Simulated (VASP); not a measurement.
# AlAs in VASP: relaxation of the atoms with PBEsol

Aim: the relaxation of the atoms of AlAs with PBEsol.

Program: VASP 6.6.1. These are calculated values, not measurements. Logs are shortened: lines on timing, memory, paths and dates and some standing lists are left out, and cuts for length are marked.

## 1. The cell of the first run

The cell holds a slab with vacuum, 8 atoms: a = 4.013 Å, b = 4.013 Å, c = 25.648 Å, α = 90.00°, β = 90.00°, γ = 120.00°.

## 2. Relaxation of the atoms, PBEsol

File INCAR:

```
  PREC = Accurate
  ENCUT = 520
  EDIFF = 1E-7
  ISMEAR = 0
  SIGMA = 0.05
  LREAL = False
  LASPH = True
  NELM = 100
  ALGO = Fast
  ISIF = 2
  LWAVE = False
  LCHARG = False
  LDIPOL = True
  IDIPOL = 3
  DIPOL = 0.5 0.5 0.500
  GGA = PS
  IBRION = 2
  NSW = 80
  EDIFFG = -0.02
```

File KPOINTS:

```
Automatic mesh
0
Gamma
  9 9 1
```

File POSCAR:

```
AlAs
1.0
    4.0125456549      0.0000000000      0.0000000000
   -2.0062728275      3.4749664710      0.0000000000
    0.0000000000      0.0000000000     25.6477468762
As Al
4 4
Direct
    0.0000000000      0.0000000000      0.2924233476
    0.3333333333      0.6666666667      0.4201628260
    0.6666666667      0.3333333333      0.5479023044
    0.0000000000      0.0000000000      0.6756417828
    0.3333333333      0.6666666667      0.3243582172
    0.6666666667      0.3333333333      0.4520976956
    0.0000000000      0.0000000000      0.5798371740
    0.3333333333      0.6666666667      0.7075766524
```

Potentials or basis: VASP PAW PBE potentials, release 64 (As, Al).

Launch:

```console
> cat potpaw_PBE.64/As/POTCAR potpaw_PBE.64/Al/POTCAR > POTCAR
> mpirun -np 1 vasp_std > vasp.out
```

OUTCAR:

```text
PREC = Accurate
   ENCUT = 520
   EDIFF = 1E-7
   ISMEAR = 0
   LREAL = False
   LASPH = True
   NELM = 100
   ISIF = 2
   GGA = PS
   IBRION = 2
   NSW = 80
   EDIFFG = -0.02

 ion  position               nearest neighbor table
   1  0.000  0.000  0.292-   5 2.46   5 2.46   5 2.46
   2  0.333  0.667  0.420-   6 2.46   6 2.46   5 2.46   6 2.46
   3  0.667  0.333  0.548-   7 2.46   6 2.46   7 2.46   7 2.46
   4  0.000  0.000  0.676-   8 2.46   7 2.46   8 2.46   8 2.46
   5  0.333  0.667  0.324-   1 2.46   2 2.46   1 2.46   1 2.46
   6  0.667  0.333  0.452-   2 2.46   2 2.46   3 2.46   2 2.46
   7  0.000  0.000  0.580-   3 2.46   4 2.46   3 2.46   3 2.46
   8  0.333  0.667  0.708-   4 2.46   4 2.46   4 2.46

  LATTYP: Found a hexagonal cell.
 ALAT       =     4.0125456549
 C/A-ratio  =     6.3918891103

  Lattice vectors:

 A1 = (   4.0125456549,   0.0000000000,   0.0000000000)
 A2 = (  -2.0062728275,   3.4749664710,   0.0000000000)
 A3 = (   0.0000000000,   0.0000000000,  25.6477468762)

Analysis of symmetry for initial positions (statically):
=====================================================================
 Subroutine PRICEL returns:
 Original cell was already a primitive cell.

 Routine SETGRP: Setting up the symmetry group for a
 hexagonal supercell.

 Subroutine GETGRP returns: Found  6 space group operations
 (whereof  6 operations were pure point group operations)
 out of a pool of 24 trial point group operations.

The static configuration has the point symmetry C_3v.

Analysis of symmetry for dynamics (positions and initial velocities):
=====================================================================
 Subroutine PRICEL returns:
 Original cell was already a primitive cell.

 Routine SETGRP: Setting up the symmetry group for a
 hexagonal supercell.

 Subroutine GETGRP returns: Found  6 space group operations
 (whereof  6 operations were pure point group operations)
 out of a pool of 24 trial point group operations.

The dynamic configuration has the point symmetry C_3v.

 Subroutine INISYM returns: Found  6 space group operations
 (whereof  6 operations are pure point group operations),
 and found     1 'primitive' translations

----------------------------------------------------------------------------------------

                                     Primitive cell

  volume of cell :     357.6184

  direct lattice vectors                    reciprocal lattice vectors
     4.012545655  0.000000000  0.000000000     0.249218348  0.143886280  0.000000000
    -2.006272828  3.474966471  0.000000000     0.000000000  0.287772561  0.000000000
     0.000000000  0.000000000 25.647746876     0.000000000  0.000000000  0.038989780

  length of vectors
     4.012545655  4.012545655 25.647746876     0.287772561  0.287772561  0.038989780

  position of ions in fractional coordinates (direct lattice)
     0.000000000  0.000000000  0.292423348
     0.333333333  0.666666667  0.420162826
     0.666666667  0.333333333  0.547902304
     0.000000000  0.000000000  0.675641783
     0.333333333  0.666666667  0.324358217
     0.666666667  0.333333333  0.452097696
     0.000000000  0.000000000  0.579837174
     0.333333333  0.666666667  0.707576652

  ion indices of the primitive-cell ions
   primitive index   ion index
                 1           1
                 2           2
                 3           3
                 4           4
                 5           5
                 6           6
                 7           7
                 8           8

----------------------------------------------------------------------------------------

 KPOINTS: Automatic mesh

Automatic generation of k-mesh.
 Grid dimensions read from file:
 generate k-points for:    9    9    1

 Generating k-lattice:

  Cartesian coordinates                     Fractional coordinates (reciprocal lattice)
     0.027690928  0.015987364  0.000000000     0.111111111  0.000000000  0.000000000
     0.000000000  0.031974729  0.000000000     0.000000000  0.111111111  0.000000000
     0.000000000  0.000000000  0.038989780     0.000000000  0.000000000  1.000000000

  Length of vectors
     0.031974729  0.031974729  0.038989780

  Shift w.r.t. Gamma in fractional coordinates (k-lattice)
     0.000000000  0.000000000  0.000000000

 Subroutine IBZKPT returns following result:
 ===========================================

 Found     12 irreducible k-points:

 Following reciprocal coordinates:
            Coordinates               Weight
  0.000000  0.000000  0.000000      1.000000
  0.111111 -0.000000  0.000000      6.000000
  0.222222  0.000000  0.000000      6.000000
  0.333333  0.000000  0.000000      6.000000
  0.444444  0.000000  0.000000      6.000000
  0.111111  0.111111  0.000000      6.000000
  0.222222  0.111111  0.000000     12.000000
  0.333333  0.111111  0.000000     12.000000
  0.444444  0.111111  0.000000      6.000000
  0.222222  0.222222  0.000000      6.000000
  0.333333  0.222222  0.000000     12.000000
  0.333333  0.333333  0.000000      2.000000
   k-points           NKPTS =     12   k-points in BZ     NKDIM =     12   number of bands    NBANDS=     21
   number of dos      NEDOS =    301   number of ions     NIONS =      8
   total plane-waves  NPLWV = 172800
   dimension x,y,z NGX =    30 NGY =   30 NGZ =  192
   dimension x,y,z NGXF=    60 NGYF=   60 NGZF=  384
   ions per type =               4   4
   NGX,Y,Z   is equivalent  to a cutoff of  12.43, 12.43, 12.45 a.u.
   NGXF,Y,Z  is equivalent  to a cutoff of  24.86, 24.86, 24.89 a.u.
 SYSTEM =  unknown system
   PREC   = accura    normal or accurate (medium, high low for compatibility)
   ISTART =      0    job   : 0-new  1-cont  2-samecut
   ICHARG =      2    charge: 1-file 2-atom 10-const
   ISPIN  =      1    spin polarized calculation?
   LNONCOLLINEAR =      F non collinear calculations
   LSORBIT =      F    spin-orbit coupling
   LASPH  =      T    aspherical Exc in radial PAW
   ENCUT  =  520.0 eV  38.22 Ry    6.18 a.u.   7.46  7.46 47.69*2*pi/ulx,y,z
   NELM   =    100;   NELMIN=  2; NELMDL= -5     # of ELM steps
   EDIFF  = 0.1E-06   stopping-criterion for ELM
   LREAL  =      F    real-space projection
   EDIFFG = -.2E-01   stopping-criterion for IOM
   NSW    =     80    number of steps for IOM
   IBRION =      2    ionic relax: 0-MD 1-quasi-New 2-CG
   NFREE  =      1    steps in history (QN), initial steepest desc. (CG)
   ISIF   =      2    stress and relaxation
   ISYM   =      2    0-nonsym 1-usesym 2-fastsym
   POTIM  = 0.5000    time-step for ionic-motion
   TEBEG  =    0.0;   TEEND  =   0.0 temperature during run
   PSTRESS=    0.0 pullay stress
   NELECT =      32.0000    total number of electrons
   NUPDOWN=      -1.0000    fix difference up-down
   EMIN   =  10.00;   EMAX   =-10.00  energy-range for DOS
   EFERMI =   0.00;   METHOD = LEGACY
   ISMEAR =     0;   SIGMA  =   0.05  broadening in eV -4-tet -1-fermi 0-gaus
   EFERMI_NEDOS =   21; number of points for ismear=-14 and -15
   IALGO  =     68    algorithm
   IMIX   =      4    mixing-type and parameters
     AMIX     =   0.40;   BMIX     =  1.00
     AMIX_MAG =   1.60;   BMIX_MAG =  1.00
  volume/ion in A,a.u.               =      44.70       301.67
  Fermi-wavevector in a.u.,A,eV,Ry     =   0.732237  1.383727  7.295046  0.536171
  Thomas-Fermi vector in A             =   1.824650
   LORBIT       =      0    0 simple, 1 ext, 2 COOP (PROOUT), +10 PAW based schemes
   GGA     = PS    functional components
   LHFCALC =     F    Hartree Fock is set to
   AEXX    =    0.0000 exact exchange contribution
   IVDW    =     0    specifies the selected vdW correction
   LEPSILON=     F    determine dielectric tensor
   LRPA    =     F    only Hartree local field effects (RPA)
 conjugate gradient relaxation of ions
 non-spin polarized calculation
 RMM-DIIS sequential band-by-band and
 Gauss-broadening in eV      SIGMA  =   0.05
  energy-cutoff  :      520.00
  volume of cell :      357.62
 maximum number of plane-waves:      9713
 NGX is ok and might be reduce to    30

--------------------------------------- Ionic step        1  -------------------------------------------

 number of electron      31.9999997 magnetization

 Free energy of the ion-electron system (eV)
  ---------------------------------------------------
  ext. energy  EPLUGINS =         0.00000000
  ---------------------------------------------------
  free energy    TOTEN  =       -37.56896933 eV

  energy without entropy =      -37.55735653  energy(sigma->0) =      -37.56316293

------------------------ aborting loop because EDIFF is reached ----------------------------------------

  FORCE on cell =-STRESS in cart. coord.  units (eV):
  Direction    XX          YY          ZZ          XY          YZ          ZX
  --------------------------------------------------------------------------------------
  -------------------------------------------------------------------------------------
  Total       -0.8128345     -0.8128345      2.0990601      0.0000000      0.0000000     -0.0000000
  in kB       -3.6416053     -3.6416053      9.4040650      0.0000000      0.0000000     -0.0000000
  external PRESSURE =       0.7069515 kB  Pullay stress =       0.0000000 kB
[... 107 lines left out ...]
  FREE ENERGIE OF THE ION-ELECTRON SYSTEM (eV)
  ---------------------------------------------------
  free  energy   TOTEN  =       -37.6293734307 eV

  energy  without entropy=      -37.6182565620  energy(sigma->0) =      -37.62381500

[... ionic steps 4 to 9 ...]

--------------------------------------- Ionic step       10  -------------------------------------------

 number of electron      31.9999997 magnetization

------------------------ aborting loop because EDIFF is reached ----------------------------------------
[... 79 lines left out ...]
--------------------------------------- Ionic step       12  -------------------------------------------

 number of electron      31.9999997 magnetization

 dipolmoment           0.000000      0.000000     -0.187995 electrons x Angstroem

 Free energy of the ion-electron system (eV)
  ---------------------------------------------------
  ext. energy  EPLUGINS =         0.00000000
  ---------------------------------------------------
  free energy    TOTEN  =       -37.63470335 eV

  energy without entropy =      -37.62465901  energy(sigma->0) =      -37.62968118

 E-fermi :  -0.0548     XC(G=0):  -5.2489

 val. band max:       -0.0634090569   @ k =   0.3333   0.3333   0.0000
 cond. band min:      -0.0238948623   @ k =   0.4444   0.0000   0.0000
 fundamental gap:      0.0395141946
 Fermi energy:        -0.0548149362

 k-point     1 :       0.0000    0.0000    0.0000
  band No.  band energies     occupation
      1     -12.9669      2.00000
      2     -12.2140      2.00000
      3     -11.4992      2.00000
      4     -10.4959      2.00000
      5      -5.9639      2.00000
      6      -4.4875      2.00000
[... 277 lines left out ...]
     20       3.0355      0.00000
     21       3.4236      0.00000

------------------------ aborting loop because EDIFF is reached ----------------------------------------

 vacuum level on the upper side and lower side of the slab       (xc-potential included)        -1.282         1.112

  FORCE on cell =-STRESS in cart. coord.  units (eV):
  Direction    XX          YY          ZZ          XY          YZ          ZX
  --------------------------------------------------------------------------------------
  -------------------------------------------------------------------------------------
  Total        0.6695334      0.6695334      0.0529493     -0.0000000      0.0000000      0.0000000
  in kB        2.9995976      2.9995976      0.2372198     -0.0000000      0.0000000      0.0000000
  external PRESSURE =       2.0788050 kB  Pullay stress =       0.0000000 kB
[... 23 lines left out ...]
  FREE ENERGIE OF THE ION-ELECTRON SYSTEM (eV)
  ---------------------------------------------------
  free  energy   TOTEN  =       -37.6347033478 eV

  energy  without entropy=      -37.6246590090  energy(sigma->0) =      -37.62968118

 reached required accuracy - stopping structural energy minimisation

 vacuum level on the upper side and lower side of the slab         3.303         5.750
```

Wall time 15 min (1 thread of Oxide Virtual Turin-like, shared host); peak memory 0.46 GiB.

What came out:

| Quantity | Value |
| --- | --- |
| Free energy | -37.6347 eV |
| Energy gained by relaxing | 8.2 meV/atom |
| Ionic steps | 12 |
| Largest force after relaxing | 0.011 eV/Å |
| Band gap on the k mesh | zero (bands 16 and 17 overlap by 0.10 eV) |

Forces on the atoms (eV/Å):
```
As   0.000  0.000  0.001
As   0.000  0.000 -0.006
As   0.000  0.000 -0.011
As   0.000  0.000  0.007
Al   0.000  0.000  0.010
Al   0.000  0.000 -0.010
Al   0.000  0.000 -0.003
Al   0.000  0.000  0.011
```

Step by step:
| step | energy change (eV) | largest force (eV/Å) | pressure (GPa) |
| --- | --- | --- | --- |
| 1 | 0.0000 | 0.6621 | 0.07 |
| 2 | -0.0517 | 0.2883 | 0.10 |
| 3 | -0.0604 | 0.1143 | 0.14 |
| 4 | -0.0626 | 0.0799 | 0.15 |
| 5 | -0.0638 | 0.0937 | 0.17 |
| 6 | -0.0638 | 0.0831 | 0.17 |
| 7 | -0.0646 | 0.0494 | 0.18 |
| 8 | -0.0652 | 0.0316 | 0.20 |
| 9 | -0.0652 | 0.0334 | 0.21 |
| 10 | -0.0655 | 0.0276 | 0.21 |
| 11 | -0.0656 | 0.0267 | 0.21 |
| 12 | -0.0657 | 0.0112 | 0.21 |

Final structure:
```
As Al
1.0
     4.01255    0.00000    0.00000
    -2.00627    3.47497    0.00000
     0.00000    0.00000   25.64775
As Al
4 4
Cartesian
  0.0000 0.0000 7.5168
  0.0000 2.3166 10.8040
  2.0063 1.1583 14.0907
  0.0000 0.0000 17.4004
  0.0000 2.3166 8.2490
  2.0063 1.1583 11.5631
  0.0000 0.0000 14.8539
  0.0000 2.3166 18.1131
```

Levels at points of the mesh, in eV from the Fermi level:
```csv
k point,band 12,band 13,band 14,band 15,band 16,band 17,band 18,band 19,band 20,band 21
"(0.00, 0.00, 0.00)",-0.77,-0.77,-0.65,0.09,0.09,0.34,0.93,1.64,2.18,2.74
```

Caveat: the PAW data sets were made with another functional, which shifts forces and pressure a little.

The gap in the log of VASP goes by the Fermi energy; the results here count the filled bands.